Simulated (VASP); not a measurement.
# Li3GeN (P-6m2) in VASP: single point with PBE

Aim: the single point of Li3GeN with PBE.

Program: VASP 6.6.1. These are calculated values, not measurements. Logs are shortened: lines on timing, memory, paths and dates and some standing lists are left out, and cuts for length are marked.

## Step 1: The cell of the first run

It takes space group P-6m2 (No. 187, hexagonal). The conventional cell has a = 3.540 Å, b = 3.540 Å, c = 5.214 Å, α = 90.00°, β = 90.00°, γ = 120.00°. Li (site symmetry 3m) has 4 Li at 2.19 to 2.32 Å and 3 N at 2.32 Å and 3 Ge at 2.54 Å within 2.9 Å. Li (site symmetry -6m2) has 3 N at 2.04 Å and 6 Li at 2.32 Å within 2.7 Å. Ge (site symmetry -6m2) has 12 Li at 2.54 to 3.31 Å and 2 N at 2.61 Å within 3.4 Å. N (site symmetry -6m2) has 9 Li at 2.04 to 2.32 Å and 2 Ge at 2.61 Å within 2.7 Å.

The cell was generated, and may not be a known phase.

## Step 2: Single point, PBE

File INCAR:

```
PREC     = Accurate       # precision mode
ENCUT    = 750            # plane-wave cutoff, eV
EDIFF    = 1E-6           # SCF threshold, eV
ISMEAR   = 0              # smearing method
SIGMA    = 0.2            # smearing width, eV
LREAL    = False          # projectors in reciprocal space
LASPH    = True           # aspherical terms in the spheres
NELM     = 120            # most SCF steps
ALGO     = Normal         # electronic algorithm
ISIF     = 2              # what is computed and relaxed
LWAVE    = False          # write WAVECAR
LCHARG   = False          # write CHGCAR
GGA      = PE             # functional
NBANDS   = 22             # bands
GGA_COMPAT= False
```

File KPOINTS:

```
regular mesh
0
Gamma
  5 5 3
```

File POSCAR:

```
Li3GeN
1.0
    3.5398661195      0.0000000028      0.0000000000
   -1.7699330622      3.0656139841      0.0000000000
    0.0000000000      0.0000000000      5.2141119762
Li Ge N
3 1 1
Direct
    0.6666666667      0.3333333333      0.7096367285
    0.6666666667      0.3333333333      0.2903632715
    0.0000000000      0.0000000000      0.5000000000
    0.3333333333      0.6666666667      0.0000000000
    0.3333333333      0.6666666667      0.5000000000
```

Potentials or basis: VASP PAW PBE potentials, release 64 (Li_sv, Ge_d, N).

Command:

```console
> cat potpaw_PBE.64/Li_sv/POTCAR potpaw_PBE.64/Ge_d/POTCAR potpaw_PBE.64/N/POTCAR > POTCAR
> mpirun -np 1 vasp_std > vasp.out
```

OUTCAR:

```text
PREC = Accurate
   ENCUT = 750
   EDIFF = 1E-6
   ISMEAR = 0
   LREAL = False
   LASPH = True
   NELM = 120
   ISIF = 2
   GGA = PE

 ion  position               nearest neighbor table
   1  0.667  0.333  0.710-   2 2.19   3 2.32   3 2.32   3 2.32   4 2.54   4 2.54   4 2.54
   2  0.667  0.333  0.290-   1 2.19   3 2.32   3 2.32   3 2.32   4 2.54   4 2.54   4 2.54
   3  0.000  0.000  0.500-   5 2.04   5 2.04   5 2.04   1 2.32   2 2.32   2 2.32   1 2.32   2 2.32
                             1 2.32
   4  0.333  0.667  0.000-   1 2.54   2 2.54   1 2.54   2 2.54   1 2.54   2 2.54
   5  0.333  0.667  0.500-   3 2.04   3 2.04   3 2.04

  LATTYP: Found a hexagonal cell.
 ALAT       =     3.5398661195
 C/A-ratio  =     1.4729686943

  Lattice vectors:

 A1 = (   3.5398661195,   0.0000000028,   0.0000000000)
 A2 = (  -1.7699330622,   3.0656139841,   0.0000000000)
 A3 = (   0.0000000000,   0.0000000000,   5.2141119762)

Analysis of symmetry for initial positions (statically):
=====================================================================
 Subroutine PRICEL returns:
 Original cell was already a primitive cell.

 Routine SETGRP: Setting up the symmetry group for a
 hexagonal supercell.

 Subroutine GETGRP returns: Found 12 space group operations
 (whereof 12 operations were pure point group operations)
 out of a pool of 24 trial point group operations.

The static configuration has the point symmetry D_3h.

Analysis of symmetry for dynamics (positions and initial velocities):
=====================================================================
 Subroutine PRICEL returns:
 Original cell was already a primitive cell.

 Routine SETGRP: Setting up the symmetry group for a
 hexagonal supercell.

 Subroutine GETGRP returns: Found 12 space group operations
 (whereof 12 operations were pure point group operations)
 out of a pool of 24 trial point group operations.

The dynamic configuration has the point symmetry D_3h.

 Subroutine INISYM returns: Found 12 space group operations
 (whereof 12 operations are pure point group operations),
 and found     1 'primitive' translations

----------------------------------------------------------------------------------------

                                     Primitive cell

  volume of cell :      56.5828

  direct lattice vectors                    reciprocal lattice vectors
     3.539866120  0.000000003  0.000000000     0.282496559  0.163099465  0.000000000
    -1.769933062  3.065613984  0.000000000    -0.000000000  0.326198929  0.000000000
     0.000000000  0.000000000  5.214111976     0.000000000  0.000000000  0.191787212

  length of vectors
     3.539866120  3.539866120  5.214111976     0.326198929  0.326198929  0.191787212

  position of ions in fractional coordinates (direct lattice)
     0.666666667  0.333333333  0.709636729
     0.666666667  0.333333333  0.290363271
     0.000000000  0.000000000  0.500000000
     0.333333333  0.666666667  0.000000000
     0.333333333  0.666666667  0.500000000

  ion indices of the primitive-cell ions
   primitive index   ion index
                 1           1
                 2           2
                 3           3
                 4           4
                 5           5

----------------------------------------------------------------------------------------

 KPOINTS: regular mesh

Automatic generation of k-mesh.
 Grid dimensions read from file:
 generate k-points for:    5    5    3

 Generating k-lattice:

  Cartesian coordinates                     Fractional coordinates (reciprocal lattice)
     0.056499312  0.032619893  0.000000000     0.200000000  0.000000000  0.000000000
    -0.000000000  0.065239786  0.000000000     0.000000000  0.200000000  0.000000000
     0.000000000  0.000000000  0.063929071     0.000000000  0.000000000  0.333333333

  Length of vectors
     0.065239786  0.065239786  0.063929071

  Shift w.r.t. Gamma in fractional coordinates (k-lattice)
     0.000000000  0.000000000  0.000000000

 Subroutine IBZKPT returns following result:
 ===========================================

 Found     10 irreducible k-points:

 Following reciprocal coordinates:
            Coordinates               Weight
  0.000000  0.000000  0.000000      1.000000
  0.200000  0.000000  0.000000      6.000000
  0.400000  0.000000  0.000000      6.000000
  0.200000  0.200000  0.000000      6.000000
  0.400000  0.200000  0.000000      6.000000
  0.000000  0.000000  0.333333      2.000000
  0.200000  0.000000  0.333333     12.000000
  0.400000  0.000000  0.333333     12.000000
  0.200000  0.200000  0.333333     12.000000
  0.400000  0.200000  0.333333     12.000000
   k-points           NKPTS =     10   k-points in BZ     NKDIM =     10   number of bands    NBANDS=     22
   number of dos      NEDOS =    301   number of ions     NIONS =      5
   total plane-waves  NPLWV =  49152
   dimension x,y,z NGX =    32 NGY =   32 NGZ =   48
   dimension x,y,z NGXF=    64 NGYF=   64 NGZF=   96
   ions per type =               3   1   1
   NGX,Y,Z   is equivalent  to a cutoff of  15.03, 15.03, 15.30 a.u.
   NGXF,Y,Z  is equivalent  to a cutoff of  30.06, 30.06, 30.61 a.u.
 SYSTEM =  unknown system
   PREC   = accura    normal or accurate (medium, high low for compatibility)
   ISTART =      0    job   : 0-new  1-cont  2-samecut
   ICHARG =      2    charge: 1-file 2-atom 10-const
   ISPIN  =      1    spin polarized calculation?
   LNONCOLLINEAR =      F non collinear calculations
   LSORBIT =      F    spin-orbit coupling
   LASPH  =      T    aspherical Exc in radial PAW
   ENCUT  =  750.0 eV  55.12 Ry    7.42 a.u.   7.90  7.90 11.64*2*pi/ulx,y,z
   NELM   =    120;   NELMIN=  2; NELMDL= -5     # of ELM steps
   EDIFF  = 0.1E-05   stopping-criterion for ELM
   LREAL  =      F    real-space projection
   EDIFFG = 0.1E-04   stopping-criterion for IOM
   NSW    =      0    number of steps for IOM
   IBRION =     -1    ionic relax: 0-MD 1-quasi-New 2-CG
   NFREE  =      0    steps in history (QN), initial steepest desc. (CG)
   ISIF   =      2    stress and relaxation
   ISYM   =      2    0-nonsym 1-usesym 2-fastsym
   POTIM  = 0.5000    time-step for ionic-motion
   TEBEG  =    0.0;   TEEND  =   0.0 temperature during run
   PSTRESS=    0.0 pullay stress
   NELECT =      28.0000    total number of electrons
   NUPDOWN=      -1.0000    fix difference up-down
   EMIN   =  10.00;   EMAX   =-10.00  energy-range for DOS
   EFERMI =   0.00;   METHOD = LEGACY
   ISMEAR =     0;   SIGMA  =   0.20  broadening in eV -4-tet -1-fermi 0-gaus
   EFERMI_NEDOS =   21; number of points for ismear=-14 and -15
   IALGO  =     38    algorithm
   IMIX   =      4    mixing-type and parameters
     AMIX     =   0.40;   BMIX     =  1.00
     AMIX_MAG =   1.60;   BMIX_MAG =  1.00
  volume/ion in A,a.u.               =      11.32        76.37
  Fermi-wavevector in a.u.,A,eV,Ry     =   1.294889  2.446986 22.813407  1.676738
  Thomas-Fermi vector in A             =   2.426444
   LORBIT       =      0    0 simple, 1 ext, 2 COOP (PROOUT), +10 PAW based schemes
   GGA     = PE    functional components
   LHFCALC =     F    Hartree Fock is set to
   AEXX    =    0.0000 exact exchange contribution
   IVDW    =     0    specifies the selected vdW correction
   LEPSILON=     F    determine dielectric tensor
   LRPA    =     F    only Hartree local field effects (RPA)
 non-spin polarized calculation
 Gauss-broadening in eV      SIGMA  =   0.20
  energy-cutoff  :      750.00
  volume of cell :       56.58
 maximum number of plane-waves:      2662
 NGX is ok and might be reduce to    32

 number of electron      28.0000008 magnetization

 Free energy of the ion-electron system (eV)
  ---------------------------------------------------
  ext. energy  EPLUGINS =         0.00000000
  ---------------------------------------------------
  free energy    TOTEN  =       -19.15778749 eV

  energy without entropy =      -19.12821414  energy(sigma->0) =      -19.14300081

 E-fermi :   4.5549     XC(G=0): -10.0440

 val. band max:        4.4719177063   @ k =   0.4000   0.2000   0.0000
 cond. band min:       4.6190402636   @ k =   0.2000   0.2000   0.3333
 fundamental gap:      0.1471225572
 Fermi energy:         4.5549117476

 k-point     1 :       0.0000    0.0000    0.0000
  band No.  band energies     occupation
      1     -41.6035      2.00000
      2     -41.5012      2.00000
      3     -40.8169      2.00000
      4     -20.2254      2.00000
      5     -20.2190      2.00000
      6     -20.2190      2.00000
[... 14 lines left out ...]
     21      13.7735      0.00000
     22      14.6876      0.00000

 k-point     2 :       0.2000    0.0000    0.0000
  band No.  band energies     occupation
      1     -41.5979      2.00000
      2     -41.5003      2.00000
      3     -40.8204      2.00000
      4     -20.2221      2.00000
      5     -20.2217      2.00000
      6     -20.2198      2.00000
[... 14 lines left out ...]
     21      13.2517      0.00000
     22      13.8083      0.00000

 k-point     3 :       0.4000    0.0000    0.0000
  band No.  band energies     occupation
      1     -41.5886      2.00000
      2     -41.4990      2.00000
      3     -40.8262      2.00000
      4     -20.2260      2.00000
      5     -20.2211      2.00000
      6     -20.2177      2.00000
[... 14 lines left out ...]
     21      14.1644      0.00000
     22      14.9252      0.00000

 k-point     4 :       0.2000    0.2000    0.0000
  band No.  band energies     occupation
      1     -41.5904      2.00000
      2     -41.4992      2.00000
      3     -40.8250      2.00000
      4     -20.2245      2.00000
      5     -20.2215      2.00000
      6     -20.2177      2.00000
[... 14 lines left out ...]
     21      13.1822      0.00000
     22      14.7733      0.00000

 k-point     5 :       0.4000    0.2000    0.0000
  band No.  band energies     occupation
      1     -41.5857      2.00000
      2     -41.4985      2.00000
      3     -40.8279      2.00000
      4     -20.2260      2.00000
      5     -20.2228      2.00000
      6     -20.2150      2.00000
[... 14 lines left out ...]
     21      14.2878      0.00000
     22      14.8885      0.00000

 k-point     6 :       0.0000    0.0000    0.3333
  band No.  band energies     occupation
      1     -41.6003      2.00000
      2     -41.5045      2.00000
      3     -40.8169      2.00000
      4     -20.2246      2.00000
      5     -20.2191      2.00000
      6     -20.2191      2.00000
[... 14 lines left out ...]
     21      13.1098      0.00000
     22      13.1098      0.00000

 k-point     7 :       0.2000    0.0000    0.3333
  band No.  band energies     occupation
      1     -41.5947      2.00000
      2     -41.5036      2.00000
      3     -40.8204      2.00000
      4     -20.2218      2.00000
      5     -20.2212      2.00000
      6     -20.2199      2.00000
[... 14 lines left out ...]
     21      13.3641      0.00000
     22      14.4648      0.00000

 k-point     8 :       0.4000    0.0000    0.3333
  band No.  band energies     occupation
      1     -41.5855      2.00000
      2     -41.5021      2.00000
      3     -40.8261      2.00000
      4     -20.2260      2.00000
      5     -20.2212      2.00000
      6     -20.2169      2.00000
[... 14 lines left out ...]
     21      13.7517      0.00000
     22      14.7684      0.00000

 k-point     9 :       0.2000    0.2000    0.3333
  band No.  band energies     occupation
      1     -41.5873      2.00000
      2     -41.5023      2.00000
      3     -40.8250      2.00000
      4     -20.2246      2.00000
      5     -20.2216      2.00000
      6     -20.2168      2.00000
[... 14 lines left out ...]
     21      13.3563      0.00000
     22      14.4452      0.00000

 k-point    10 :       0.4000    0.2000    0.3333
  band No.  band energies     occupation
      1     -41.5827      2.00000
      2     -41.5016      2.00000
      3     -40.8279      2.00000
      4     -20.2260      2.00000
      5     -20.2229      2.00000
      6     -20.2141      2.00000
[... 14 lines left out ...]
     21      13.7843      0.00000
     22      14.4330      0.00000

------------------------ aborting loop because EDIFF is reached ----------------------------------------

  FORCE on cell =-STRESS in cart. coord.  units (eV):
  Direction    XX          YY          ZZ          XY          YZ          ZX
  --------------------------------------------------------------------------------------
  -------------------------------------------------------------------------------------
  Total       -0.1056140     -0.1056140      0.0129596      0.0000000      0.0000000      0.0000000
  in kB       -2.9905239     -2.9905239      0.3669599      0.0000000      0.0000000      0.0000000
  external PRESSURE =      -1.8713626 kB  Pullay stress =       0.0000000 kB

 VOLUME and BASIS-vectors are now :
 -----------------------------------------------------------------------------
  energy-cutoff  :      750.00
  volume of cell :       56.58
      direct lattice vectors                 reciprocal lattice vectors
     3.539866120  0.000000003  0.000000000     0.282496559  0.163099465  0.000000000
    -1.769933062  3.065613984  0.000000000    -0.000000000  0.326198929  0.000000000
     0.000000000  0.000000000  5.214111976     0.000000000  0.000000000  0.191787212

 POSITION                                       TOTAL-FORCE (eV/Angst)
 -----------------------------------------------------------------------------------
      1.76993      1.02187      3.70013        -0.000000     -0.000000     -0.012380
      1.76993      1.02187      1.51399        -0.000000      0.000000      0.012380
      0.00000      0.00000      2.60706        -0.000000     -0.000000      0.000000
     -0.00000      2.04374      0.00000        -0.000000     -0.000000      0.000000
     -0.00000      2.04374      2.60706         0.000000     -0.000000      0.000000
 -----------------------------------------------------------------------------------
    total drift:                               -0.000000      0.000000     -0.000000

  FREE ENERGIE OF THE ION-ELECTRON SYSTEM (eV)
  ---------------------------------------------------
  free  energy   TOTEN  =       -19.1577874875 eV

  energy  without entropy=      -19.1282141375  energy(sigma->0) =      -19.14300081
```

It took 27 s on 1 thread of Intel Xeon 8481C, shared host; peak memory 0.22 GiB.

Results:

```
Free energy            : -19.1578 eV
Pressure               : -0.2 GPa
Largest force          : 0.012 eV/Å
Band gap on the k mesh : zero (bands 14 and 15 overlap by 4.06 eV)
```

Forces in eV/Å, atoms in the order of the input:
```
Li   0.000  0.000 -0.012
Li   0.000  0.000  0.012
Li   0.000  0.000  0.000
Ge   0.000  0.000  0.000
N    0.000  0.000  0.000
```

Levels at points of the mesh, in eV from the Fermi level:
```tsv
k point	band 12	band 13	band 14	band 15	band 16	band 17
(0.00, 0.00, 0.00)	-1.60	-1.60	3.11	3.63	3.63	4.42
```

Caveat: the k points lie up to 0.41 Å⁻¹ apart, too coarse for converged energies and pressures of a metal.

The gap in the log of VASP goes by the Fermi energy; the results here count the filled bands.